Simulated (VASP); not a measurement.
# HfH3 (R-3c) in VASP: single point with revPBE

Aim: the single point of HfH3 with revPBE.

Everything below comes from runs of VASP 6.6.1. Logs are shortened: lines on timing, memory, paths and dates and some standing lists are left out, and cuts for length are marked.

### 1 The cell of the first run

It takes space group R-3c (No. 167, trigonal). The conventional cell has a = 4.080 Å, b = 4.080 Å, c = 15.350 Å, α = 90.00°, β = 90.00°, γ = 120.00°. Within 2.6 Å of Hf (site symmetry -3) lie 6 H at 1.95 Å. H (site symmetry 2) has 2 Hf at 1.95 Å and 6 H at 2.01 to 2.55 Å within 2.6 Å.

### 2 Single point, revPBE

Contents of INCAR:

```
  ALGO = Normal
  EDIFF = 1E-6
  ENCUT = 500
  GGA = RE
  GGA_COMPAT = False
  ISIF = 2
  ISMEAR = 0
  LASPH = True
  LCHARG = False
  LREAL = False
  LWAVE = False
  NBANDS = 23
  NELM = 120
  PREC = Accurate
  SIGMA = 0.0868
```

Contents of KPOINTS:

```
k-points
0
Gamma
  5 5 5
```

Contents of POSCAR:

```
HfH3
1.0
    2.0400774043      3.5335177156     -0.0000001408
   -2.0400774043      3.5335177156     -0.0000001408
    0.0000000000     -2.3556782732      5.1166148404
Hf H
2 6
Direct
    0.0000000000      0.0000000000      0.0000000000
    0.5000000000      0.5000000000      0.5000000000
    0.9662248884      0.5337751116      0.7500000000
    0.2500000000      0.9662248884      0.7500000000
    0.5337751116      0.2500000000      0.7500000000
    0.0337751116      0.4662248884      0.2500000000
    0.7500000000      0.0337751116      0.2500000000
    0.4662248884      0.7500000000      0.2500000000
```

Potentials or basis: VASP PAW PBE potentials, release 64 (Hf_pv, H).

On the command line:

```console
cat potpaw_PBE.64/Hf_pv/POTCAR potpaw_PBE.64/H/POTCAR > POTCAR
mpirun -np 1 vasp_std > vasp.out
```

OUTCAR:

```text
EDIFF = 1E-6
   ENCUT = 500
   GGA = RE
   ISIF = 2
   ISMEAR = 0
   LASPH = True
   LREAL = False
   NELM = 120
   PREC = Accurate

 ion  position               nearest neighbor table
   1  0.000  0.000  0.000-   3 1.95   6 1.95   4 1.95   7 1.95   5 1.95   8 1.95   2 3.48   2 3.48
                             2 3.48   2 3.48   2 3.48   2 3.48
   2  0.500  0.500  0.500-   3 1.95   6 1.95   5 1.95   8 1.95   7 1.95   4 1.95   1 3.48   1 3.48
                             1 3.48   1 3.48   1 3.48   1 3.48
   3  0.966  0.534  0.750-   1 1.95   2 1.95
   4  0.250  0.966  0.750-   1 1.95   2 1.95
   5  0.534  0.250  0.750-   2 1.95   1 1.95
   6  0.034  0.466  0.250-   1 1.95   2 1.95
   7  0.750  0.034  0.250-   1 1.95   2 1.95
   8  0.466  0.750  0.250-   2 1.95   1 1.95

  LATTYP: Found a trigonal (rhomboedric) cell.
 ALAT       =     5.6328471976
 COS(alpha) =     0.7376582892

  Lattice vectors:

 A1 = (  -2.0400774043,   1.1778394424,   5.1166146996)
 A2 = (   0.0000000000,  -2.3556782732,   5.1166148404)
 A3 = (   2.0400774043,   1.1778394424,   5.1166146996)

Analysis of symmetry for initial positions (statically):
=====================================================================
 Subroutine PRICEL returns:
 Original cell was already a primitive cell.

 Routine SETGRP: Setting up the symmetry group for a
 trigonal (rhombohedral) supercell.

 Subroutine GETGRP returns: Found 12 space group operations
 (whereof  6 operations were pure point group operations)
 out of a pool of 12 trial point group operations.

The static configuration has the point symmetry S_6 .
 The point group associated with its full space group is D_3d.

Analysis of symmetry for dynamics (positions and initial velocities):
=====================================================================
 Subroutine PRICEL returns:
 Original cell was already a primitive cell.

 Routine SETGRP: Setting up the symmetry group for a
 trigonal (rhombohedral) supercell.

 Subroutine GETGRP returns: Found 12 space group operations
 (whereof  6 operations were pure point group operations)
 out of a pool of 12 trial point group operations.

The dynamic configuration has the point symmetry S_6 .
 The point group associated with its full space group is D_3d.

 Subroutine INISYM returns: Found 12 space group operations
 (whereof  6 operations are pure point group operations),
 and found     1 'primitive' translations

[... 103 lines left out ...]
   NSW    =      0    number of steps for IOM
   IBRION =     -1    ionic relax: 0-MD 1-quasi-New 2-CG
   NFREE  =      0    steps in history (QN), initial steepest desc. (CG)
   ISIF   =      2    stress and relaxation
   ISYM   =      2    0-nonsym 1-usesym 2-fastsym
   POTIM  = 0.5000    time-step for ionic-motion
   TEBEG  =    0.0;   TEEND  =   0.0 temperature during run
   PSTRESS=    0.0 pullay stress
   NELECT =      26.0000    total number of electrons
   NUPDOWN=      -1.0000    fix difference up-down
   EMIN   =  10.00;   EMAX   =-10.00  energy-range for DOS
   EFERMI =   0.00;   METHOD = LEGACY
   ISMEAR =     0;   SIGMA  =   0.09  broadening in eV -4-tet -1-fermi 0-gaus
   EFERMI_NEDOS =   21; number of points for ismear=-14 and -15
   IALGO  =     38    algorithm
   IMIX   =      4    mixing-type and parameters
     AMIX     =   0.40;   BMIX     =  1.00
     AMIX_MAG =   1.60;   BMIX_MAG =  1.00
  volume/ion in A,a.u.               =       9.22        62.23
  Fermi-wavevector in a.u.,A,eV,Ry     =   1.156406  2.185291 18.194734  1.337275
  Thomas-Fermi vector in A             =   2.293027
   LORBIT       =      0    0 simple, 1 ext, 2 COOP (PROOUT), +10 PAW based schemes
   GGA     = RE    functional components
   LHFCALC =     F    Hartree Fock is set to
   AEXX    =    0.0000 exact exchange contribution
   IVDW    =     0    specifies the selected vdW correction
   LEPSILON=     F    determine dielectric tensor
   LRPA    =     F    only Hartree local field effects (RPA)
 non-spin polarized calculation
 Gauss-broadening in eV      SIGMA  =   0.09
  energy-cutoff  :      500.00
  volume of cell :       73.77
 maximum number of plane-waves:      1897
 NGX is ok and might be reduce to    30
   NGX = 15   NGY = 15   NGZ = 21

 number of electron      26.0000001 magnetization

 Free energy of the ion-electron system (eV)
  ---------------------------------------------------
  ext. energy  EPLUGINS =         0.00000000
  ---------------------------------------------------
  free energy    TOTEN  =       -39.66527954 eV

  energy without entropy =      -39.65167743  energy(sigma->0) =      -39.65847848

 E-fermi :   3.1347     XC(G=0): -10.1107

 val. band max:        3.0976088275   @ k =  -0.4000   0.4000   0.0000
 cond. band min:       3.1935264474   @ k =   0.2000   0.2000   0.0000
 fundamental gap:      0.0959176199
 Fermi energy:         3.1346741548

 k-point     1 :       0.0000    0.0000    0.0000
  band No.  band energies     occupation
      1     -28.3900      2.00000
      2     -28.3900      2.00000
      3     -28.3147      2.00000
      4     -28.3014      2.00000
      5     -28.3014      2.00000
      6     -28.0148      2.00000
[... 483 lines left out ...]
     22      10.1132      0.00000
     23      10.5595      0.00000

------------------------ aborting loop because EDIFF is reached ----------------------------------------

  FORCE on cell =-STRESS in cart. coord.  units (eV):
  Direction    XX          YY          ZZ          XY          YZ          ZX
  --------------------------------------------------------------------------------------
  -------------------------------------------------------------------------------------
  Total       -0.2579047     -0.2579047     -0.3024694      0.0000000     -0.0000000      0.0000000
  in kB       -5.6014859     -5.6014859     -6.5693952      0.0000000     -0.0000000      0.0000000
  external PRESSURE =      -5.9241223 kB  Pullay stress =       0.0000000 kB

 VOLUME and BASIS-vectors are now :
 -----------------------------------------------------------------------------
  energy-cutoff  :      500.00
  volume of cell :       73.77
      direct lattice vectors                 reciprocal lattice vectors
     2.040077404  3.533517716 -0.000000141     0.245088740  0.141502052  0.065147235
    -2.040077404  3.533517716 -0.000000141    -0.245088740  0.141502052  0.065147235
     0.000000000 -2.355678273  5.116614840     0.000000000  0.000000008  0.195441723

 POSITION                                       TOTAL-FORCE (eV/Angst)
 -----------------------------------------------------------------------------------
      0.00000      0.00000      0.00000        -0.000000      0.000000     -0.000000
      0.00000      2.35568      2.55831        -0.000000      0.000000     -0.000000
      0.88223      3.53352      3.83746        -0.012120      0.000000     -0.000000
     -1.46115      2.53079      3.83746         0.006060     -0.010496      0.000000
      0.57892      1.00272      3.83746         0.006060      0.010496     -0.000000
     -0.88223      1.17784      1.27915         0.012120      0.000000     -0.000000
      1.46115      2.18056      1.27915        -0.006060      0.010496     -0.000000
     -0.57892      3.70863      1.27915        -0.006060     -0.010496      0.000000
 -----------------------------------------------------------------------------------
    total drift:                                0.000000      0.000000      0.000000

  FREE ENERGIE OF THE ION-ELECTRON SYSTEM (eV)
  ---------------------------------------------------
  free  energy   TOTEN  =       -39.6652795398 eV

  energy  without entropy=      -39.6516774279  energy(sigma->0) =      -39.65847848
```

stdout:

```text
POSCAR found type information on POSCAR HfH
 POSCAR found :  2 types and       8 ions
 scaLAPACK will be used
 -----------------------------------------------------------------------------
|                                                                             |
|                                                                             |
|     You enforced a specific xc type in the INCAR file but a different       |
|     I HOPE YOU KNOW WHAT YOU ARE DOING!                                     |
|                                                                             |
 -----------------------------------------------------------------------------

 LDA part: xc-table for (Slater+PW92), standard interpolation
 POSCAR, INCAR and KPOINTS ok, starting setup
 FFT: planning ... GRIDC
 FFT: planning ... GRID_SOFT
 FFT: planning ... GRID
 WAVECAR not read
 entering main loop
```

Run time: 38 s. Hardware: 1 thread of Intel Xeon 8481C, shared host; peak memory 0.19 GiB.

What came out:

```yaml
Free_energy: -39.6653 eV
Pressure: -0.6 GPa
Largest_force: 0.012 eV/Å
Band_gap_on_the_k_mesh: zero (bands 13 and 14 overlap by 0.54 eV)
```

Forces in eV/Å, atoms in the order of the input:
```
Hf   0.000  0.000  0.000
Hf   0.000  0.000  0.000
H   -0.012  0.000  0.000
H    0.006 -0.010  0.000
H    0.006  0.010  0.000
H    0.012  0.000  0.000
H   -0.006  0.010  0.000
H   -0.006 -0.010  0.000
```

Levels at points of the mesh, in eV from the Fermi level:
| k point | band 11 | band 12 | band 13 | band 14 | band 15 | band 16 |
| --- | --- | --- | --- | --- | --- | --- |
| (0.00, 0.00, 0.00) | -2.36 | -0.42 | -0.42 | -0.41 | -0.41 | 2.18 |

Caveat: the k points lie up to 0.36 Å⁻¹ apart, too coarse for converged energies and pressures of a metal; the PAW data sets were made with another functional, which shifts forces and pressure a little; spin-orbit coupling is left out, which moves the levels of the heavy elements.

The gap in the log of VASP goes by the Fermi energy; the results here count the filled bands.